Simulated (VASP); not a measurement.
A run of VASP 6.6.1 is set up as follows.

POSCAR

```
CuO
1.0
    2.8795009639      0.0000000000      0.0000000000
    0.0390727580      2.8792794796      0.0000000000
    0.0174953863      0.0172449008      5.1763391994
Cu O
2 2
Direct
    0.0000000000      0.5000000000      0.0000000000
    0.5000000000      0.0000000000      0.5000000000
    0.9984239700      0.0016717800      0.7498871000
    0.0015760300      0.9983282200      0.2501129000
```

INCAR.step1

```
SYSTEM = CuO
PREC = Accurate
ENCUT = 520
ISMEAR = -1
SIGMA = 0.05
LREAL = .FALSE.
LASPH = .TRUE.
NELM = 60
NBANDS = 25
GGA = PE
ALGO = Normal
EDIFF = 1E-4
LWAVE = .TRUE.
LCHARG = .FALSE.
```

Contents of INCAR.step2:

```
SYSTEM = CuO
PREC = Accurate
ENCUT = 520
EDIFF = 1E-6
ISMEAR = -1
SIGMA = 0.05
LREAL = .FALSE.
LASPH = .TRUE.
NELM = 60
ALGO = Normal
ISIF = 2
LWAVE = .FALSE.
LCHARG = .FALSE.
METAGGA = R2SCAN
LMIXTAU = .TRUE.
NBANDS = 25
ISTART = 1
```

KPOINTS

```
Automatic mesh
0
G
  9 9 5
  0 0 0
```

Potentials or basis: VASP PAW PBE potentials, release 64 (Cu, O).

Launch:

```console
$ cat potpaw_PBE.64/Cu/POTCAR potpaw_PBE.64/O/POTCAR > POTCAR
$ cp INCAR.step1 INCAR
$ mpirun -np 1 vasp_std > vasp.out
$ cp INCAR.step2 INCAR
$ mpirun -np 1 vasp_std > vasp.out
```

(1) Estimate the pressure.

(2) Estimate the band gap on the k mesh.

(3) Predict the largest force.

Results:

(1) 0.2 GPa.

(2) zero (bands 17 and 18 overlap by 0.94 eV).

(3) 0.011 eV/Å.

Caveat: the PAW data sets were made with another functional, which shifts forces and pressure a little; semilocal functionals often make such compounds metallic where correlation or magnetic order opens a gap, which also shifts bond lengths.

The r2SCAN single point behind this (4 atoms in its input) took 4.4 min of wall time on one MPI rank of Intel Xeon 6975P-C (Granite Rapids). The host was shared with other jobs.
